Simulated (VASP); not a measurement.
# V (Im-3m) in VASP: a series of runs

The runs below take V through single point, with PBE.

Program: VASP 6.6.1. These are calculated values, not measurements. Logs are shortened: lines on timing, memory, paths and dates and some standing lists are left out, and cuts for length are marked.

### Step 1. The cell of the first run

The structure is cubic, space group Im-3m (No. 229). The conventional cell has a = 2.998 Å, b = 2.998 Å, c = 2.998 Å, α = 90.00°, β = 90.00°, γ = 90.00°. Within 3.4 Å of V (site symmetry m-3m) lie 14 V at 2.60 to 3.00 Å.

### Step 2. Single point, PBE, non-collinear spin, typed start, spin-orbit coupling

INCAR

```
SYSTEM = V
PREC     = Accurate       ! precision mode
ENCUT    = 520            ! plane-wave cutoff, eV
EDIFF    = 1E-7           ! SCF threshold, eV
ISMEAR   = -1             ! smearing method
SIGMA    = 0.05           ! smearing width, eV
LREAL    = .FALSE.        ! projectors in reciprocal space
LASPH    = .TRUE.         ! aspherical terms in the spheres
NELM     = 150            ! most SCF steps
ALGO     = Normal         ! electronic algorithm
ISIF     = 2              ! what is computed and relaxed
LWAVE    = .FALSE.        ! write WAVECAR
LCHARG   = .TRUE.         ! write CHGCAR
MAGMOM   = 0 0 1.5        ! initial moments
LORBIT   = 11             ! projections on sites
LSORBIT  = .TRUE.         ! spin-orbit coupling
GGA_COMPAT= .FALSE.      
LORBMOM  = .TRUE.       
LMAXMIX  = 4              ! l up to which the mixer works
GGA      = PE             ! functional
LVHAR    = .TRUE.       
NBANDS   = 24             ! bands
```

KPOINTS

```
Automatic mesh
0
G
  16 16 16
  0 0 0
```

POSCAR

```
V
1.0
   -1.4988666745      1.4988666745      1.4988666745
    1.4988666745     -1.4988666745      1.4988666745
    1.4988666745      1.4988666745     -1.4988666745
V
1
Direct
    0.0000000000      0.0000000000      0.0000000000
```

Potentials or basis: VASP PAW PBE potentials, release 64 (V_sv).

The run is started by

```
$ cat potpaw_PBE.64/V_sv/POTCAR > POTCAR
$ mpirun -np 1 vasp_ncl > vasp.out
```

OUTCAR:

```text
SYSTEM = V
   PREC = Accurate
   ENCUT = 520
   EDIFF = 1E-7
   ISMEAR = -1
   LREAL = .FALSE.
   LASPH = .TRUE.
   NELM = 150
   ISIF = 2
   LORBIT = 11
   LSORBIT = .TRUE.
   GGA = PE

 ion  position               nearest neighbor table
   1  0.000  0.000  0.000-

  LATTYP: Found a body centered cubic cell.
 ALAT       =     2.9977333490

  Lattice vectors:

 A1 = (  -1.4988666745,   1.4988666745,   1.4988666745)
 A2 = (   1.4988666745,  -1.4988666745,   1.4988666745)
 A3 = (   1.4988666745,   1.4988666745,  -1.4988666745)

Analysis of symmetry for initial positions (statically):
=====================================================================
 Subroutine PRICEL returns:
 Original cell was already a primitive cell.

 Routine SETGRP: Setting up the symmetry group for a
 body centered cubic supercell.

 Subroutine GETGRP returns: Found 48 space group operations
 (whereof 48 operations were pure point group operations)
 out of a pool of 48 trial point group operations.

The static configuration has the point symmetry O_h .

Analysis of symmetry for dynamics (positions and initial velocities):
=====================================================================
 Subroutine PRICEL returns:
 Original cell was already a primitive cell.

 Routine SETGRP: Setting up the symmetry group for a
 body centered cubic supercell.

 Subroutine GETGRP returns: Found 48 space group operations
 (whereof 48 operations were pure point group operations)
 out of a pool of 48 trial point group operations.

The dynamic configuration has the point symmetry O_h .

Analysis of structural, dynamic, and magnetic symmetry:
=====================================================================
 Subroutine PRICEL returns:
 Original cell was already a primitive cell.

 Routine SETGRP: Setting up the symmetry group for a
 body centered cubic supercell.

 Subroutine GETGRP returns: Found  8 space group operations
 (whereof  8 operations were pure point group operations)
 out of a pool of 48 trial point group operations.

The overall configuration has the point symmetry C_4h.

 Subroutine INISYM returns: Found  8 space group operations
 (whereof  8 operations are pure point group operations),
 and found     1 'primitive' translations

----------------------------------------------------------------------------------------

                                     Primitive cell

  volume of cell :      13.4694

  direct lattice vectors                    reciprocal lattice vectors
    -1.498866675  1.498866675  1.498866675     0.000000000  0.333585374  0.333585374
     1.498866675 -1.498866675  1.498866675     0.333585374  0.000000000  0.333585374
     1.498866675  1.498866675 -1.498866675     0.333585374  0.333585374  0.000000000

  length of vectors
     2.596113234  2.596113234  2.596113234     0.471760960  0.471760960  0.471760960

  position of ions in fractional coordinates (direct lattice)
     0.000000000  0.000000000  0.000000000

  ion indices of the primitive-cell ions
   primitive index   ion index
                 1           1

----------------------------------------------------------------------------------------

 KPOINTS: Automatic mesh

Automatic generation of k-mesh.
 Grid dimensions read from file:
 generate k-points for:   16   16   16

 Generating k-lattice:

  Cartesian coordinates                     Fractional coordinates (reciprocal lattice)
     0.000000000  0.020849086  0.020849086     0.062500000  0.000000000  0.000000000
     0.020849086  0.000000000  0.020849086     0.000000000  0.062500000  0.000000000
     0.020849086  0.020849086  0.000000000     0.000000000  0.000000000  0.062500000

  Length of vectors
     0.029485060  0.029485060  0.029485060

  Shift w.r.t. Gamma in fractional coordinates (k-lattice)
     0.000000000  0.000000000  0.000000000

 Subroutine IBZKPT returns following result:
 ===========================================

 Found    554 irreducible k-points:

 Following reciprocal coordinates:
            Coordinates               Weight
  0.000000  0.000000  0.000000      1.000000
  0.062500  0.000000  0.000000      8.000000
  0.000000  0.000000  0.062500      4.000000
  0.125000  0.000000  0.000000      8.000000
  0.000000  0.000000  0.125000      4.000000
  0.187500  0.000000  0.000000      8.000000
[... 16 lines left out ...]
  0.062500 -0.000000  0.125000      8.000000
 -0.187500  0.062500  0.125000      8.000000
 [... further k-points ...]
   k-points           NKPTS =    554   k-points in BZ     NKDIM =    554   number of bands    NBANDS=     24
   number of dos      NEDOS =    301   number of ions     NIONS =      1
   total plane-waves  NPLWV =   8000
   dimension x,y,z NGX =    20 NGY =   20 NGZ =   20
   dimension x,y,z NGXF=    40 NGYF=   40 NGZF=   40
   ions per type =               1
   NGX,Y,Z   is equivalent  to a cutoff of  12.81, 12.81, 12.81 a.u.
   NGXF,Y,Z  is equivalent  to a cutoff of  25.61, 25.61, 25.61 a.u.
 SYSTEM =  V
   PREC   = accura    normal or accurate (medium, high low for compatibility)
   ISTART =      0    job   : 0-new  1-cont  2-samecut
   ICHARG =      2    charge: 1-file 2-atom 10-const
   ISPIN  =      1    spin polarized calculation?
   LNONCOLLINEAR =      T non collinear calculations
   LSORBIT =      T    spin-orbit coupling
   LASPH  =      T    aspherical Exc in radial PAW
   ENCUT  =  520.0 eV  38.22 Ry    6.18 a.u.   4.83  4.83  4.83*2*pi/ulx,y,z
   NELM   =    150;   NELMIN=  2; NELMDL= -5     # of ELM steps
   EDIFF  = 0.1E-06   stopping-criterion for ELM
   LREAL  =      F    real-space projection
   EDIFFG = 0.1E-05   stopping-criterion for IOM
   NSW    =      0    number of steps for IOM
   IBRION =     -1    ionic relax: 0-MD 1-quasi-New 2-CG
   NFREE  =      0    steps in history (QN), initial steepest desc. (CG)
   ISIF   =      2    stress and relaxation
   ISYM   =      2    0-nonsym 1-usesym 2-fastsym
   POTIM  = 0.5000    time-step for ionic-motion
   TEBEG  =    0.0;   TEEND  =   0.0 temperature during run
   PSTRESS=    0.0 pullay stress
   NELECT =      13.0000    total number of electrons
   NUPDOWN=      -1.0000    fix difference up-down
   EMIN   =  10.00;   EMAX   =-10.00  energy-range for DOS
   EFERMI =   0.00;   METHOD = LEGACY
   ISMEAR =    -1;   SIGMA  =   0.05  broadening in eV -4-tet -1-fermi 0-gaus
   EFERMI_NEDOS =   21; number of points for ismear=-14 and -15
   IALGO  =     38    algorithm
   IMIX   =      4    mixing-type and parameters
     AMIX     =   0.40;   BMIX     =  1.00
     AMIX_MAG =   1.60;   BMIX_MAG =  1.00
  volume/ion in A,a.u.               =      13.47        90.90
  Fermi-wavevector in a.u.,A,eV,Ry     =   1.617855  3.057303 35.612638  2.617455
  Thomas-Fermi vector in A             =   2.712212
   LORBIT       =     11    0 simple, 1 ext, 2 COOP (PROOUT), +10 PAW based schemes
   GGA     = PE    functional components
   LHFCALC =     F    Hartree Fock is set to
   AEXX    =    0.0000 exact exchange contribution
   IVDW    =     0    specifies the selected vdW correction
   LEPSILON=     F    determine dielectric tensor
   LRPA    =     F    only Hartree local field effects (RPA)
  energy-cutoff  :      520.00
  volume of cell :       13.47
 maximum number of plane-waves:       756
   NGX =  9   NGY =  9   NGZ =  9

 number of electron      12.9999990 magnetization      -0.0000000     -0.0000000      0.0669914

 number of electron      12.9999990 magnetization       0.0000000      0.0000000      0.0099923

 number of electron      12.9999990 magnetization      -0.0000000      0.0000000      0.0000524

 Free energy of the ion-electron system (eV)
  ---------------------------------------------------
  ext. energy  EPLUGINS =         0.00000000
  ---------------------------------------------------
  free energy    TOTEN  =        -9.00554758 eV

  energy without entropy =       -8.98901590  energy(sigma->0) =       -8.99728174

 E-fermi :   9.7072     XC(G=0): -12.9055

 val. band max:        9.6979325710   @ k =   0.4375   0.1875   0.3750
 cond. band min:       9.7140514666   @ k =  -0.1250   0.1250   0.2500
 fundamental gap:      0.0161188956
 Fermi energy:         9.7072340735

 k-point     1 :       0.0000    0.0000    0.0000
  band No.  band energies     occupation
      1     -54.0178      1.00000
      2     -54.0177      1.00000
      3     -27.8809      1.00000
      4     -27.8809      1.00000
      5     -27.0388      1.00000
      6     -27.0387      1.00000
[... 16 lines left out ...]
     23      30.1947      0.00000
     24      30.1947      0.00000

 k-point     2 :       0.0625    0.0000    0.0000
  band No.  band energies     occupation
      1     -54.0104      1.00000
      2     -54.0103      1.00000
      3     -27.8961      1.00000
      4     -27.8961      1.00000
      5     -27.0653      1.00000
      6     -27.0653      1.00000
[... 16 lines left out ...]
     23      30.1704      0.00000
     24      30.1705      0.00000
[... 565 lines left out ...]
     23      29.4436      0.00000
     24      29.4437      0.00000

 k-point    24 :      -0.1875    0.0625    0.1250
  band No.  band energies     occupation
      1     -53.9696      1.00000
      2     -53.9696      1.00000
      3     -27.9875      1.00000
      4     -27.9875      1.00000
      5     -27.1986      1.00000
      6     -27.1986      1.00000
[... 16 lines left out ...]
     23      29.4436      0.00000
     24      29.4437      0.00000

 [... further k-points ...]

------------------------ aborting loop because EDIFF is reached ----------------------------------------

  FORCE on cell =-STRESS in cart. coord.  units (eV):
  Direction    XX          YY          ZZ          XY          YZ          ZX
  --------------------------------------------------------------------------------------
  -------------------------------------------------------------------------------------
  Total        0.0224234      0.0224234      0.0224201     -0.0000000      0.0000000      0.0000000
  in kB        2.6672436      2.6672436      2.6668561     -0.0000002      0.0000000      0.0000000
  external PRESSURE =       2.6671145 kB  Pullay stress =       0.0000000 kB

 VOLUME and BASIS-vectors are now :
 -----------------------------------------------------------------------------
  energy-cutoff  :      520.00
  volume of cell :       13.47
      direct lattice vectors                 reciprocal lattice vectors
    -1.498866675  1.498866675  1.498866675     0.000000000  0.333585374  0.333585374
     1.498866675 -1.498866675  1.498866675     0.333585374  0.000000000  0.333585374
     1.498866675  1.498866675 -1.498866675     0.333585374  0.333585374  0.000000000

 POSITION                                       TOTAL-FORCE (eV/Angst)
 -----------------------------------------------------------------------------------
      0.00000      0.00000      0.00000        -0.000000      0.000000      0.000000
 -----------------------------------------------------------------------------------
    total drift:                                0.000000     -0.000000      0.000000

  FREE ENERGIE OF THE ION-ELECTRON SYSTEM (eV)
  ---------------------------------------------------
  free  energy   TOTEN  =        -9.0055475789 eV

  energy  without entropy=       -8.9890159000  energy(sigma->0) =       -8.99728174

 orbital moment (x)

 # of ion     p       d       tot
 ----------------------------------------
  1         0.000  -0.000  -0.000
 ----------------------------------------
            0.000  -0.000  -0.000

 orbital moment (y)

 # of ion     p       d       tot
 ----------------------------------------
  1         0.000   0.000   0.000
 ----------------------------------------
            0.000   0.000   0.000

 orbital moment (z)

 # of ion     p       d       tot
 ----------------------------------------
  1        -0.000  -0.000  -0.000
 ----------------------------------------
           -0.000  -0.000  -0.000

 Spin-Orbit-Coupling matrix elements

 Ion:    1  E_soc:     -0.0172566
 l=   1
     0.0000000    -0.0025666    -0.0025666
    -0.0025666     0.0000000    -0.0025666
    -0.0025666    -0.0025666     0.0000000
 l=   2
     0.0000000    -0.0000796     0.0000000    -0.0000796    -0.0002300
    -0.0000796     0.0000000    -0.0001725    -0.0000796    -0.0000575
     0.0000000    -0.0001725     0.0000000    -0.0001725     0.0000000
    -0.0000796    -0.0000796    -0.0001725     0.0000000    -0.0000575
    -0.0002300    -0.0000575     0.0000000    -0.0000575     0.0000000
 l=   3
     0.0000000     0.0000000     0.0000000     0.0000000     0.0000000     0.0000000     0.0000000
     0.0000000     0.0000000     0.0000000     0.0000000     0.0000000     0.0000000     0.0000000
     0.0000000     0.0000000     0.0000000     0.0000000     0.0000000     0.0000000     0.0000000
     0.0000000     0.0000000     0.0000000     0.0000000     0.0000000     0.0000000     0.0000000
     0.0000000     0.0000000     0.0000000     0.0000000     0.0000000     0.0000000     0.0000000
     0.0000000     0.0000000     0.0000000     0.0000000     0.0000000     0.0000000     0.0000000
     0.0000000     0.0000000     0.0000000     0.0000000     0.0000000     0.0000000     0.0000000

 total charge

# of ion       s       p       d       tot
------------------------------------------
    1        2.341   6.223   3.086  11.651

 magnetization (x)

# of ion       s       p       d       tot
------------------------------------------
    1       -0.000   0.000   0.000  -0.000

 magnetization (y)

# of ion       s       p       d       tot
------------------------------------------
    1       -0.000  -0.000  -0.000  -0.000

 magnetization (z)

# of ion       s       p       d       tot
------------------------------------------
    1        0.000   0.000   0.000   0.000
```

Run time: 2.8 min. Hardware: 1 thread of Intel Xeon 6975P-C (Granite Rapids), shared host; peak memory 0.35 GiB.

What came out:

| Item | Value |
| --- | --- |
| Free energy | -9.0055 eV |
| Pressure | 0.3 GPa |
| Net moment | 0.00 μB per cell |
| Valence electrons inside the program's atomic spheres | V 11.65 |

Moments on the atoms (μB; x, y, z):
```
V   0.00 0.00 0.00
```

### Step 3. Single point, PBE, collinear spin, ferromagnetic start

INCAR

```
SYSTEM = V
PREC = Accurate ; ENCUT = 520
EDIFF = 1E-6 ; ISMEAR = -1
SIGMA = 0.15 ; LREAL = .FALSE.
LASPH = .TRUE. ; NELM = 150
ALGO = Normal ; ISIF = 2
LWAVE = .FALSE. ; LCHARG = .FALSE.
ISPIN = 2 ; MAGMOM = 1.5
LORBIT = 11 ; LMAXMIX = 4
GGA = PE ; NBANDS = 16
```

KPOINTS is that of step 2.

POSCAR is that of step 2.

Potentials or basis: VASP PAW PBE potentials, release 64 (V_sv).

The run is started by

```
$ cat potpaw_PBE.64/V_sv/POTCAR > POTCAR
$ mpirun -np 1 vasp_std > vasp.out
```

It took 31 s on 1 thread of AMD EPYC 9R45 (Zen 5), shared host; peak memory 0.13 GiB.

The run converged. Its results:

```
Free energy                                           : -9.0550 eV
Pressure                                              : 0.9 GPa
Net moment                                            : 0.00 μB per cell
Valence electrons inside the program's atomic spheres : V 11.65
```

Levels at points of the mesh, in eV from the Fermi level:
Spin up:
```csv
k point,band 5,band 6,band 7,band 8,band 9,band 10
"(0.00, 0.00, 0.00)",-6.63,0.38,0.38,0.38,2.39,2.39
"(0.50, 0.00, 0.00)",-3.21,-1.16,1.60,2.39,2.75,4.08
"(0.50, 0.50, 0.50)",-3.03,-3.03,3.69,3.69,3.69,10.16
```
Spin down:
| k point | band 3 | band 4 | band 5 | band 6 | band 7 | band 8 | band 9 | band 10 | band 11 | band 12 |
| --- | --- | --- | --- | --- | --- | --- | --- | --- | --- | --- |
| (0.00, 0.00, 0.00) | -37.05 | -37.05 | -6.63 | 0.38 | 0.38 | 0.38 | 2.39 | 2.39 | 20.44 | 20.44 |
| (0.50, 0.00, 0.00) | -37.33 | -37.06 | -3.21 | -1.16 | 1.60 | 2.39 | 2.75 | 4.08 | 10.13 | 15.85 |
| (0.50, 0.50, 0.50) | -37.67 | -37.67 | -3.03 | -3.03 | 3.69 | 3.69 | 3.69 | 10.16 | 10.16 | 10.16 |

### Step 4. Single point, PBE, collinear spin, ferromagnetic start

INCAR

```
SYSTEM = V
ALGO     = Normal         ! electronic algorithm
EDIFF    = 1E-6           ! SCF threshold, eV
ENCUT    = 520            ! plane-wave cutoff, eV
GGA      = PE             ! functional
ISIF     = 2              ! what is computed and relaxed
ISMEAR   = 0              ! smearing method
ISPIN    = 2              ! spin polarisation
LASPH    = .True.         ! aspherical terms in the spheres
LCHARG   = .False.        ! write CHGCAR
LMAXMIX  = 4              ! l up to which the mixer works
LORBIT   = 11             ! projections on sites
LREAL    = .False.        ! projectors in reciprocal space
LWAVE    = .False.        ! write WAVECAR
MAGMOM   = 1.5            ! initial moments
NBANDS   = 16             ! bands
NELM     = 150            ! most SCF steps
PREC     = Accurate       ! precision mode
SIGMA    = 0.05           ! smearing width, eV
```

KPOINTS

```
k-points
0
Gamma
  16 16 16
  0 0 0
```

POSCAR is that of step 3.

The run is started by

```
$ cat potpaw_PBE.64/V_sv/POTCAR > POTCAR
$ mpirun -np 1 vasp_std > vasp.out
```

Wall time 42 s (1 thread of AMD EPYC 9R45 (Zen 5), shared host); peak memory 0.13 GiB.

The run converged. Its results:

| Item | Value |
| --- | --- |
| Free energy | -8.9895 eV |
| Pressure | 0.2 GPa |
| Net moment | 0.00 μB per cell |
| Valence electrons inside the program's atomic spheres | V 11.65 |

Levels at points of the mesh, in eV from the Fermi level:
Spin up:
```
           k point  band 2  band 3  band 4  band 5  band 6  band 7  band 8  band 9  band 10  band 11
(0.00, 0.00, 0.00)  -37.02  -37.02  -37.02   -6.58    0.41    0.41    0.41    2.42     2.42    20.50
(0.50, 0.00, 0.00)  -37.92  -37.30  -37.03   -3.17   -1.12    1.65    2.42    2.78     4.11    10.17
(0.50, 0.50, 0.50)  -37.63  -37.63  -37.63   -2.99   -2.99    3.72    3.72    3.72    10.21    10.21
```
Spin down:
| k point | band 4 | band 5 | band 6 | band 7 | band 8 | band 9 |
| --- | --- | --- | --- | --- | --- | --- |
| (0.00, 0.00, 0.00) | -37.02 | -6.58 | 0.42 | 0.42 | 0.42 | 2.42 |
| (0.50, 0.00, 0.00) | -37.03 | -3.16 | -1.12 | 1.65 | 2.43 | 2.78 |
| (0.50, 0.50, 0.50) | -37.63 | -2.99 | -2.99 | 3.72 | 3.72 | 3.72 |

### Step 5. Overview

| spin | smearing | gap on the mesh (eV) | pressure (GPa) | moment (μB) |
| --- | --- | --- | --- | --- |
| non-collinear, typed start, SOC | fermi-dirac 0.05 eV | - | 0.3 | 0.00 |
| collinear, ferromagnetic start | fermi-dirac 0.15 eV | none | 0.9 | 0.00 |
| collinear, ferromagnetic start | gaussian 0.05 eV | none | 0.2 | 0.00 |

Alike in all rows: task single point; level PBE; potentials or basis VASP PAW PBE potentials, release 64 (V_sv); cell as given; k mesh 16 × 16 × 16; cutoff (eV) 520.

Total energies depend on the potentials used, so only differences within one code and one set of settings carry meaning.
